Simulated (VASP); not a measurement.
## MgH2: single point with PBE

Crystal: MgH2.

```xyz
6
Lattice="4.5178 0.0000 0.0000 0.0000 4.5178 0.0000 0.0000 0.0000 3.0132" Properties=species:S:1:pos:R:3 pbc="T T T"
Mg    0.0000    0.0000    0.0000
Mg    2.2589    2.2589    1.5066
H     1.3752    1.3752    0.0000
H     0.8837    3.6341    1.5066
H     3.1426    3.1426    0.0000
H     3.6341    0.8837    1.5066
```

```yaml
Program: VASP 6.6.1
Task: single point
Functional: PBE
Potentials_or_basis: VASP PAW PBE potentials, release 64 (Mg, H)
Cutoff: 600 eV
k_mesh: 8 × 8 × 12
Occupations: gaussian, width 0.02 eV
Spin: no spin polarisation
```

```yaml
Pressure: -0.2 GPa
Band_gap_on_the_k_mesh: 3.75 eV (least direct gap 4.55 eV)
```

Stress tensor (GPa, compression positive):
```
-0.19  0.00  0.00
 0.00 -0.19  0.00
 0.00  0.00 -0.27
```

Levels at points of the mesh, in eV from the valence-band top:
```tsv
k point	band 1	band 2	band 3	band 4	band 5	band 6	band 7	band 8
(0.00, 0.00, 0.00)	-6.39	-1.42	-1.42	-0.41	4.77	5.04	9.17	9.17
(0.50, 0.00, 0.00)	-4.78	-4.78	-0.48	-0.48	5.36	5.36	10.08	10.08
(0.50, 0.50, 0.00)	-3.72	-3.72	-2.69	-2.69	9.05	9.05	9.20	9.20
(0.00, 0.00, 0.50)	-2.97	-2.97	-0.05	-0.05	6.33	6.33	6.84	6.84
(0.50, 0.00, 0.50)	-2.23	-2.23	-1.04	-1.04	5.20	5.20	6.83	6.83
(0.50, 0.50, 0.50)	-1.84	-1.84	-0.90	-0.90	3.88	3.88	4.22	4.22
```

It took 42 s on 1 thread of Intel Xeon 8481C, with other jobs on the host, peak memory 0.24 GiB.

A k mesh can miss the band edges.
